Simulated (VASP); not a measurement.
Here is a VASP 6.6.1 calculation.

Contents of INCAR:

```
  PREC = Accurate
  ENCUT = 520
  EDIFF = 1E-6
  ISMEAR = -1
  SIGMA = 0.05
  LREAL = Auto
  LASPH = True
  NELM = 60
  ALGO = Normal
  ISIF = 2
  LWAVE = False
  LCHARG = True
  GGA = B5
  ALDAX = 1.0
  AGGAX = 1.0
  AGGAC = 1.0
  ALDAC = 0.0
  LELF = True
  LVHAR = True
  NBANDS = 118
  LUSENCCL = False
```

The input KPOINTS:

```
regular mesh
0
Gamma
  3 3 3
```

The input POSCAR:

```
S
1.0
    0.0000000000      8.8509346579     15.8843463721
    7.4198708101      0.0000000000     15.8843463721
    7.4198708101      8.8509346579      0.0000000000
S
32
Direct
    0.3585057538      0.4376050617      0.5267356164
    0.6771535680      0.5267356164      0.4376050617
    0.5267356164      0.6771535680      0.3585057538
    0.4376050617      0.3585057538      0.6771535680
    0.5728464320      0.7232643836      0.8123949383
    0.7232643836      0.5728464320      0.8914942462
    0.8123949383      0.8914942462      0.5728464320
    0.8914942462      0.8123949383      0.7232643836
    0.2639418110      0.3327037759      0.5117984747
    0.8915559384      0.5117984747      0.3327037759
    0.5117984747      0.8915559384      0.2639418110
    0.3327037759      0.2639418110      0.8915559384
    0.3584440616      0.7382015253      0.9172962241
    0.7382015253      0.3584440616      0.9860581890
    0.9172962241      0.9860581890      0.3584440616
    0.9860581890      0.9172962241      0.7382015253
    0.4084513540      0.3051433429      0.4420463589
    0.8443589441      0.4420463589      0.3051433429
    0.4420463589      0.8443589441      0.4084513540
    0.3051433429      0.4084513540      0.8443589441
    0.4056410559      0.8079536411      0.9448566571
    0.8079536411      0.4056410559      0.8415486460
    0.9448566571      0.8415486460      0.4056410559
    0.8415486460      0.9448566571      0.8079536411
    0.8295710001      0.6563744731      0.2103910114
    0.6563744731      0.8295710001      0.3036635154
    0.2103910114      0.3036635154      0.8295710001
    0.3036635154      0.2103910114      0.6563744731
    0.5936255269      0.4204289999      0.9463364846
    0.0396089886      0.9463364846      0.4204289999
    0.9463364846      0.0396089886      0.5936255269
    0.4204289999      0.5936255269      0.0396089886
```

Potentials or basis: VASP PAW PBE potentials, release 64 (S).

Launch:

```bash
$ cat potpaw_PBE.64/S/POTCAR > POTCAR
$ mpirun -np 1 vasp_std > vasp.out
```

(1) Estimate the pressure.

(2) Predict the largest force.

(3) What does it give for the band gap on the k mesh?

Answers

(1) -0.2 GPa.

(2) 0.116 eV/Å.

(3) 2.93 eV.

Caveat: this functional lacks dispersion, which holds the molecules together, so the pressure and a relaxed volume are unreliable; the PAW data sets were made with another functional, which shifts forces and pressure a little.

Cost: the BLYP single point behind this (32 atoms in its input) took 7.5 min of wall time on one NVIDIA H100 GPU, with one MPI rank of AMD EPYC 7R13 (Zen 3). The host and GPU were shared with other jobs.
